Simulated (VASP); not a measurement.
# NiC (P1) in VASP: notebook

The runs below take NiC through single point, with PBE.

All numbers are computed with VASP 6.6.1; they aren't measurements. Logs are shortened: lines on timing, memory, paths and dates and some standing lists are left out, and cuts for length are marked.

**1. The cell of the first run**

The typed cell holds 8 atoms: a = 4.711 Å, b = 4.711 Å, c = 2.356 Å, α = 90.00°, β = 90.00°, γ = 90.00°.

**2. Single point, PBE, collinear spin, antiferromagnetic start**

Input file INCAR:

```
ALGO     = Normal         # electronic algorithm
EDIFF    = 1E-6           # SCF threshold, eV
ENCUT    = 600            # plane-wave cutoff, eV
GGA      = PE             # functional
GGA_COMPAT= F            
ISIF     = 2              # what is computed and relaxed
ISMEAR   = -1             # smearing method
ISPIN    = 2              # spin polarisation
LASPH    = T              # aspherical terms in the spheres
LCHARG   = T              # write CHGCAR
LELF     = T              # ELF
LMAXMIX  = 4              # l up to which the mixer works
LORBIT   = 11             # projections on sites
LREAL    = F              # projectors in reciprocal space
LVHAR    = T            
LWAVE    = F              # write WAVECAR
MAGMOM   = 2 -2 -2 2 0 0 0 0 # initial moments
NBANDS   = 42             # bands
NELM     = 200            # most SCF steps
PREC     = Accurate       # precision mode
SIGMA    = 0.1            # smearing width, eV
```

Input file KPOINTS:

```
k-points
0
Gamma
  1 1 1
```

Input file POSCAR:

```
NiC
1.0
    4.7111734860      0.0000000000      0.0000000000
    0.0000000000      4.7111734860      0.0000000000
    0.0000000000      0.0000000000      2.3555867420
Ni C
4 4
Direct
    0.0041960780     -0.0085882350      0.0172156860
   -0.0037254900      0.4968235290      0.0223137250
    0.4903137250     -0.0070980390      0.0170588240
    0.5069411760      0.5096078430      0.0263137250
    0.2468235290      0.2563921570      0.5105490200
    0.2600000000      0.7593725490      0.5264705880
    0.7589803920      0.2423529410      0.5108627450
    0.7417254900      0.7507450980      0.5294509800
```

Potentials or basis: VASP PAW PBE potentials, release 64 (Ni, C).

Run with:

```sh
$ cat potpaw_PBE.64/Ni/POTCAR potpaw_PBE.64/C/POTCAR > POTCAR
$ mpirun -np 1 vasp_gam > vasp.out
```

OUTCAR:

```text
EDIFF = 1E-6
   ENCUT = 600
   GGA = PE
   ISIF = 2
   ISMEAR = -1
   ISPIN = 2
   LASPH = T
   LORBIT = 11
   LREAL = F
   NELM = 200
   PREC = Accurate

 ion  position               nearest neighbor table
   1  0.004  0.991  0.017-   6 2.00   7 2.02   6 2.02   8 2.03   7 2.04   5 2.05   8 2.07   5 2.07
                             3 2.29   2 2.33   2 2.38   3 2.42
   2  0.996  0.497  0.022-   5 2.00   7 2.00   5 2.03   7 2.03   8 2.05   8 2.07   6 2.11   6 2.12
                             4 2.31   1 2.33   1 2.38   4 2.41
   3  0.490  0.993  0.017-   6 1.93   6 1.96   8 2.01   8 2.04   5 2.05   5 2.07   7 2.08   7 2.10
                             4 2.28   1 2.29   1 2.42   4 2.44
   4  0.507  0.510  0.026-   8 1.97   8 1.98   6 2.03   6 2.03   5 2.06   7 2.07   5 2.10   7 2.11
                             3 2.28   2 2.31   2 2.41   3 2.44
   5  0.247  0.256  0.511-   2 2.00   2 2.03   3 2.05   1 2.05   4 2.06   3 2.07   1 2.07   4 2.10

   6  0.260  0.759  0.526-   3 1.93   3 1.96   1 2.00   1 2.02   4 2.03   4 2.03   2 2.11   2 2.12

   7  0.759  0.242  0.511-   2 2.00   1 2.02   2 2.03   1 2.04   4 2.07   3 2.08   3 2.10   4 2.11

   8  0.742  0.751  0.529-   4 1.97   4 1.98   3 2.01   1 2.03   3 2.04   2 2.05   1 2.07   2 2.07

  LATTYP: Found a simple tetragonal cell.
 ALAT       =     4.7111734860
 C/A-ratio  =     0.4999999998

  Lattice vectors:

 A1 = (   4.7111734860,   0.0000000000,   0.0000000000)
 A2 = (   0.0000000000,   4.7111734860,   0.0000000000)
 A3 = (   0.0000000000,   0.0000000000,   2.3555867420)

Analysis of symmetry for initial positions (statically):
=====================================================================
 Subroutine PRICEL returns:
 Original cell was already a primitive cell.

 Routine SETGRP: Setting up the symmetry group for a
 simple tetragonal supercell.

 Subroutine GETGRP returns: Found  1 space group operations
 (whereof  1 operations were pure point group operations)
 out of a pool of 16 trial point group operations.

The static configuration has the point symmetry C_1 .

Analysis of symmetry for dynamics (positions and initial velocities):
=====================================================================
 Subroutine PRICEL returns:
 Original cell was already a primitive cell.

 Routine SETGRP: Setting up the symmetry group for a
 simple tetragonal supercell.

 Subroutine GETGRP returns: Found  1 space group operations
 (whereof  1 operations were pure point group operations)
 out of a pool of 16 trial point group operations.

The dynamic configuration has the point symmetry C_1 .

Analysis of structural, dynamic, and magnetic symmetry:
[... 144 lines left out ...]
  ---------------------------------------------------
  free energy    TOTEN  =       -46.11878151 eV

  energy without entropy =      -45.71110697  energy(sigma->0) =      -45.91494424

 E-fermi :  14.6067     XC(G=0): -14.8472

 val. band max:       14.4782988127   @ k =   0.0000   0.0000   0.0000
 cond. band min:      14.7115064286   @ k =   0.0000   0.0000   0.0000
 fundamental gap:      0.2332076158
 Fermi energy:        14.6067077015

 spin component 1

 k-point     1 :       0.0000    0.0000    0.0000
  band No.  band energies     occupation
      1      -4.2368      1.00000
      2       0.0735      1.00000
      3       0.1090      1.00000
      4       1.6670      1.00000
      5       3.2061      1.00000
      6       3.2141      1.00000
[... 32 lines left out ...]
     39      28.6851      0.00000
     40      29.0240      0.00000
 Fermi energy:        14.6067077015

 spin component 2

 k-point     1 :       0.0000    0.0000    0.0000
  band No.  band energies     occupation
      1      -4.2377      1.00000
      2       0.0732      1.00000
      3       0.1061      1.00000
      4       1.6651      1.00000
      5       3.2025      1.00000
      6       3.2195      1.00000
[... 32 lines left out ...]
     39      28.6827      0.00000
     40      29.0273      0.00000
 [bands above 40 left out]

------------------------ aborting loop because EDIFF is reached ----------------------------------------

  FORCE on cell =-STRESS in cart. coord.  units (eV):
  Direction    XX          YY          ZZ          XY          YZ          ZX
  --------------------------------------------------------------------------------------
  -------------------------------------------------------------------------------------
  Total       38.2753893     37.9729820      7.3184403     -0.6935778     -0.2670237      0.0502147
  in kB     1172.9321845   1163.6650484    224.2703308    -21.2543807     -8.1828226      1.5388056
  external PRESSURE =     853.6225212 kB  Pullay stress =       0.0000000 kB

 VOLUME and BASIS-vectors are now :
 -----------------------------------------------------------------------------
  energy-cutoff  :      600.00
  volume of cell :       52.28
      direct lattice vectors                 reciprocal lattice vectors
     4.711173486  0.000000000  0.000000000     0.212261341  0.000000000  0.000000000
     0.000000000  4.711173486  0.000000000     0.000000000  0.212261341  0.000000000
     0.000000000  0.000000000  2.355586742     0.000000000  0.000000000  0.424522681

 POSITION                                       TOTAL-FORCE (eV/Angst)
 -----------------------------------------------------------------------------------
      0.01977      4.67071      0.04055         2.070277     -2.739195     -0.425383
      4.69362      2.34062      0.05256        -1.305302      0.659179      0.029092
      2.30995      4.67773      0.04018        -2.566474     -2.082970     -0.164742
      2.38829      2.40085      0.06198         1.674409      3.726916      0.507248
      1.16283      1.20791      1.20264        -0.142540     -0.026962      0.348178
      1.22491      3.57754      1.24015        -0.338640      0.137032     -0.262341
      3.57569      1.14177      1.20338         0.091721      0.525084      0.277924
      3.49440      3.53689      1.24717         0.516550     -0.199084     -0.309975
 -----------------------------------------------------------------------------------
    total drift:                                0.000238      0.000010      0.000086

  FREE ENERGIE OF THE ION-ELECTRON SYSTEM (eV)
  ---------------------------------------------------
  free  energy   TOTEN  =       -46.1187815096 eV

  energy  without entropy=      -45.7111069746  energy(sigma->0) =      -45.91494424

 total charge

# of ion       s       p       d       tot
------------------------------------------
    1        0.697   0.780   8.811  10.288
    2        0.689   0.756   8.802  10.247
    3        0.709   0.805   8.811  10.325
    4        0.697   0.777   8.794  10.268
    5        0.822   1.474   0.000   2.296
    6        0.831   1.480   0.000   2.311
    7        0.822   1.473   0.000   2.295
    8        0.828   1.478   0.000   2.306
--------------------------------------------------
tot          6.094   9.023  35.218  50.336

 magnetization (x)

# of ion       s       p       d       tot
------------------------------------------
    1       -0.000  -0.000   0.003   0.003
    2        0.000  -0.000  -0.004  -0.004
    3        0.000  -0.000   0.001   0.001
    4       -0.000  -0.000   0.001   0.001
    5        0.000  -0.000   0.000  -0.000
    6        0.000   0.000   0.000   0.000
    7       -0.000  -0.001   0.000  -0.001
    8       -0.000  -0.001   0.000  -0.001
--------------------------------------------------
tot         -0.000  -0.003   0.001  -0.002
```

stdout:

```text
POSCAR found type information on POSCAR NiC
 POSCAR found :  2 types and       8 ions
 scaLAPACK will be used
 LDA part: xc-table for (Slater+PW92), standard interpolation
 POSCAR, INCAR and KPOINTS ok, starting setup
 FFT: planning ... GRIDC
 FFT: planning ... GRID_SOFT
 FFT: planning ... GRID
 WAVECAR not read
 entering main loop
```

Wall time 2 min (1 thread of Intel Xeon 8259CL, shared host); peak memory 0.2 GiB.

What came out:

| Item | Value |
| --- | --- |
| Free energy | -46.1188 eV |
| Pressure | 85.4 GPa |
| Largest force | 4.117 eV/Å |
| Band gap on the k mesh | 0.23 eV |
| Net moment | 0.00 μB per cell |
| Valence electrons inside the program's atomic spheres | Ni 10.29, 10.25, 10.32, 10.27; C 2.30, 2.31, 2.29 |

Forces in eV/Å, atoms in the order of the input:
```
Ni   2.070 -2.739 -0.425
Ni  -1.305  0.659  0.029
Ni  -2.566 -2.083 -0.165
Ni   1.674  3.727  0.507
C   -0.143 -0.027  0.348
C   -0.339  0.137 -0.262
C    0.092  0.525  0.278
C    0.517 -0.199 -0.310
```

Levels at points of the mesh, in eV from the valence-band top:
Spin up:
| k point | band 25 | band 26 | band 27 | band 28 | band 29 | band 30 | band 31 | band 32 |
| --- | --- | --- | --- | --- | --- | --- | --- | --- |
| (0.00, 0.00, 0.00) | -0.65 | -0.19 | -0.06 | 0.00 | 0.23 | 0.32 | 0.84 | 2.50 |
Spin down:
| k point | band 24 | band 25 | band 26 | band 27 | band 28 | band 29 | band 30 | band 31 | band 32 | band 33 |
| --- | --- | --- | --- | --- | --- | --- | --- | --- | --- | --- |
| (0.00, 0.00, 0.00) | -0.77 | -0.65 | -0.19 | -0.06 | -0.01 | 0.24 | 0.32 | 0.84 | 2.49 | 4.62 |

Caveat: the k points lie up to 2.67 Å⁻¹ apart; the starting moments collapsed, and a magnetic state may lie lower; forces of over 1 eV/Å act on the atoms, so gaps and moduli don't describe the material at rest.

**3. Single point, PBE, collinear spin, antiferromagnetic start**

Input file INCAR:

```
ALGO = Normal
EDIFF = 1E-6
ENCUT = 600
GGA = PE
GGA_COMPAT = F
ISIF = 2
ISMEAR = -1
ISPIN = 2
LASPH = T
LCHARG = F
LMAXMIX = 4
LORBIT = 11
LREAL = F
LWAVE = F
MAGMOM = 1 -1 -1 1 0 0 0 0
NBANDS = 42
NELM = 200
PREC = Accurate
SIGMA = 0.1
```

KPOINTS is that of step 2.

POSCAR is that of step 2.

Potentials or basis: VASP PAW PBE potentials, release 64 (Ni, C).

Run with:

```sh
$ cat potpaw_PBE.64/Ni/POTCAR potpaw_PBE.64/C/POTCAR > POTCAR
$ mpirun -np 1 vasp_gam > vasp.out
```

Wall time 1.7 min (1 thread of Intel Xeon 8259CL, shared host); peak memory 0.2 GiB.

It converged, with:

| Item | Value |
| --- | --- |
| Free energy | -46.1188 eV |
| Pressure | 85.3 GPa |
| Largest force | 4.117 eV/Å |
| Band gap on the k mesh | 0.23 eV |
| Net moment | 0.00 μB per cell |
| Valence electrons inside the program's atomic spheres | Ni 10.29, 10.25, 10.32, 10.27; C 2.30, 2.31, 2.29 |

Forces on the atoms (eV/Å):
```
Ni   2.070 -2.739 -0.425
Ni  -1.305  0.659  0.029
Ni  -2.566 -2.083 -0.165
Ni   1.674  3.727  0.507
C   -0.143 -0.027  0.348
C   -0.339  0.137 -0.262
C    0.092  0.525  0.278
C    0.517 -0.199 -0.310
```

Stress tensor (GPa, compression positive):
```
117.27  -2.13   0.15
 -2.13 116.34  -0.82
  0.15  -0.82  22.39
```

Levels at points of the mesh, in eV from the valence-band top:
Spin up:
```tsv
k point	band 24	band 25	band 26	band 27	band 28	band 29	band 30	band 31	band 32	band 33
(0.00, 0.00, 0.00)	-0.77	-0.65	-0.19	-0.06	-0.01	0.24	0.32	0.84	2.49	4.62
```
Spin down:
| k point | band 26 | band 27 | band 28 | band 29 | band 30 | band 31 |
| --- | --- | --- | --- | --- | --- | --- |
| (0.00, 0.00, 0.00) | -0.19 | -0.06 | 0.00 | 0.23 | 0.32 | 0.84 |

Caveat: the k points lie up to 2.67 Å⁻¹ apart; forces of over 1 eV/Å act on the atoms, so gaps and moduli don't describe the material at rest. A k mesh can miss the band edges.

**4. Single point, PBE, collinear spin, antiferromagnetic start**

Input file INCAR:

```
SYSTEM = NiC
PREC = Accurate ; ENCUT = 600
EDIFF = 1E-6 ; ISMEAR = -1
SIGMA = 0.1 ; LREAL = .False.
LASPH = .True. ; NELM = 200
ALGO = Normal ; ISIF = 2
LWAVE = .False. ; LCHARG = .False.
ISPIN = 2 ; MAGMOM = 2 -2 -2 2 0 0 0 0
LORBIT = 11 ; LMAXMIX = 4
GGA = PE ; NBANDS = 42
GGA_COMPAT = .False.
```

Input file KPOINTS:

```
Automatic mesh
0
Gamma
  1 1 1
  0 0 0
```

POSCAR is that of step 3.

Potentials or basis: VASP PAW PBE potentials, release 64 (Ni, C).

Run with:

```sh
$ cat potpaw_PBE.64/Ni/POTCAR potpaw_PBE.64/C/POTCAR > POTCAR
$ mpirun -np 1 vasp_gam > vasp.out
```

OUTCAR:

```text
SYSTEM = NiC
   PREC = Accurate
   ENCUT = 600
   EDIFF = 1E-6
   ISMEAR = -1
   LREAL = .False.
   LASPH = .True.
   NELM = 200
   ISIF = 2
   ISPIN = 2
   LORBIT = 11
   GGA = PE

 ion  position               nearest neighbor table
   1  0.004  0.991  0.017-   6 2.00   7 2.02   6 2.02   8 2.03   7 2.04   5 2.05   8 2.07   5 2.07
                             3 2.29   2 2.33   2 2.38   3 2.42
   2  0.996  0.497  0.022-   5 2.00   7 2.00   5 2.03   7 2.03   8 2.05   8 2.07   6 2.11   6 2.12
                             4 2.31   1 2.33   1 2.38   4 2.41
   3  0.490  0.993  0.017-   6 1.93   6 1.96   8 2.01   8 2.04   5 2.05   5 2.07   7 2.08   7 2.10
                             4 2.28   1 2.29   1 2.42   4 2.44
   4  0.507  0.510  0.026-   8 1.97   8 1.98   6 2.03   6 2.03   5 2.06   7 2.07   5 2.10   7 2.11
                             3 2.28   2 2.31   2 2.41   3 2.44
   5  0.247  0.256  0.511-   2 2.00   2 2.03   3 2.05   1 2.05   4 2.06   3 2.07   1 2.07   4 2.10

   6  0.260  0.759  0.526-   3 1.93   3 1.96   1 2.00   1 2.02   4 2.03   4 2.03   2 2.11   2 2.12

   7  0.759  0.242  0.511-   2 2.00   1 2.02   2 2.03   1 2.04   4 2.07   3 2.08   3 2.10   4 2.11

   8  0.742  0.751  0.529-   4 1.97   4 1.98   3 2.01   1 2.03   3 2.04   2 2.05   1 2.07   2 2.07

  LATTYP: Found a simple tetragonal cell.
 ALAT       =     4.7111734860
 C/A-ratio  =     0.4999999998

  Lattice vectors:

 A1 = (   4.7111734860,   0.0000000000,   0.0000000000)
 A2 = (   0.0000000000,   4.7111734860,   0.0000000000)
 A3 = (   0.0000000000,   0.0000000000,   2.3555867420)

[... 293 lines left out ...]
     0.000000000  4.711173486  0.000000000     0.000000000  0.212261341  0.000000000
     0.000000000  0.000000000  2.355586742     0.000000000  0.000000000  0.424522681

 POSITION                                       TOTAL-FORCE (eV/Angst)
 -----------------------------------------------------------------------------------
      0.01977      4.67071      0.04055         2.070277     -2.739195     -0.425383
      4.69362      2.34062      0.05256        -1.305302      0.659179      0.029092
      2.30995      4.67773      0.04018        -2.566474     -2.082970     -0.164742
      2.38829      2.40085      0.06198         1.674409      3.726916      0.507248
      1.16283      1.20791      1.20264        -0.142540     -0.026962      0.348178
      1.22491      3.57754      1.24015        -0.338640      0.137032     -0.262341
      3.57569      1.14177      1.20338         0.091721      0.525084      0.277924
      3.49440      3.53689      1.24717         0.516550     -0.199084     -0.309975
 -----------------------------------------------------------------------------------
    total drift:                                0.000238      0.000010      0.000086

  FREE ENERGIE OF THE ION-ELECTRON SYSTEM (eV)
  ---------------------------------------------------
  free  energy   TOTEN  =       -46.1187815096 eV

  energy  without entropy=      -45.7111069746  energy(sigma->0) =      -45.91494424

 total charge

# of ion       s       p       d       tot
------------------------------------------
    1        0.697   0.780   8.811  10.288
    2        0.689   0.756   8.802  10.247
    3        0.709   0.805   8.811  10.325
    4        0.697   0.777   8.794  10.268
    5        0.822   1.474   0.000   2.296
    6        0.831   1.480   0.000   2.311
    7        0.822   1.473   0.000   2.295
    8        0.828   1.478   0.000   2.306
--------------------------------------------------
tot          6.094   9.023  35.218  50.336

 magnetization (x)

# of ion       s       p       d       tot
------------------------------------------
    1       -0.000  -0.000   0.003   0.003
    2        0.000  -0.000  -0.004  -0.004
    3        0.000  -0.000   0.001   0.001
    4       -0.000  -0.000   0.001   0.001
    5        0.000  -0.000   0.000  -0.000
    6        0.000   0.000   0.000   0.000
    7       -0.000  -0.001   0.000  -0.001
    8       -0.000  -0.001   0.000  -0.001
--------------------------------------------------
tot         -0.000  -0.003   0.001  -0.002
```

stdout:

```text
POSCAR found type information on POSCAR NiC
 POSCAR found :  2 types and       8 ions
 scaLAPACK will be used
 LDA part: xc-table for (Slater+PW92), standard interpolation
 POSCAR, INCAR and KPOINTS ok, starting setup
 FFT: planning ... GRIDC
 FFT: planning ... GRID_SOFT
 FFT: planning ... GRID
 WAVECAR not read
 entering main loop
```

Wall time 100 s (1 thread of Intel Xeon 8259CL, shared host); peak memory 0.2 GiB.

What came out:

- Free energy: -46.1188 eV
- Pressure: 85.4 GPa
- Largest force: 4.117 eV/Å
- Band gap on the k mesh: 0.23 eV
- Net moment: 0.00 μB per cell
- Valence electrons inside the program's atomic spheres: Ni 10.29, 10.25, 10.32, 10.27; C 2.30, 2.31, 2.29

Forces on the atoms (eV/Å):
```
Ni   2.070 -2.739 -0.425
Ni  -1.305  0.659  0.029
Ni  -2.566 -2.083 -0.165
Ni   1.674  3.727  0.507
C   -0.143 -0.027  0.348
C   -0.339  0.137 -0.262
C    0.092  0.525  0.278
C    0.517 -0.199 -0.310
```

Caveat: the k points lie up to 2.67 Å⁻¹ apart; the starting moments collapsed, and a magnetic state may lie lower; forces of over 1 eV/Å act on the atoms, so gaps and moduli don't describe the material at rest. A k mesh can miss the band edges.
